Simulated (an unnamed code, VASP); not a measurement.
## One calculation of Ni, two programs

```
CELL_PARAMETERS angstrom
0.00000 1.71232 -1.71232
0.00000 1.71232 1.71232
3.42465 0.00000 0.00000
ATOMIC_POSITIONS crystal
Ni 0.00000 0.00000 0.00000
Ni 0.50000 0.50000 0.50000
```

Alike in both runs: task single point; functional LDA; k mesh 14 × 14 × 10; occupations gaussian, width 0.05 eV; collinear spin.

```csv
,VASP,unnamed code
version,VASP 6.6.1,unnamed code
potentials or method,"VASP PAW LDA potentials, release 64 (Ni)","scalar-relativistic, plane waves, PAW"
plane-wave cutoff (eV),520,420
valence electrons in the cell,20,36
```

|  | VASP | unnamed code | unnamed code less VASP |
| --- | --- | --- | --- |
| gap on the k mesh at the Fermi level (eV) | none | none | - |
| pressure (GPa) | -1.6 | -1.5 | +0.04 |
| traceless stress, the component that is largest in VASP (GPa) | -0.24 | -0.22 | +0.025 |
| net moment per atom (μB) | 0.00 | 0.00 | 0.000 |

LDA's correlation is that of Perdew and Zunger in VASP and of Perdew and Wang (1992) in the unnamed code. A gap of «none» marks a metal or a gap that the smearing closes. VASP's potentials hold 20 valence electrons a cell and the unnamed code's 36, so a difference there can come from the potentials and not from the codes. The unnamed code's warnings: seeded moment not kept.

Cost of the runs:

- unnamed code: 7 s of wall time on 1 thread of an Intel Xeon 6975P-C (Granite Rapids), started by `dft run input.yaml --threads 1 --pin off --max-ram 2560MiB --backend cpu --events-out ev --progress --plain --runs-dir out`.

Each run was timed once on a host shared with other jobs, which can slow it. A run may also have computed things that aren't shown. The unnamed code was a development build.
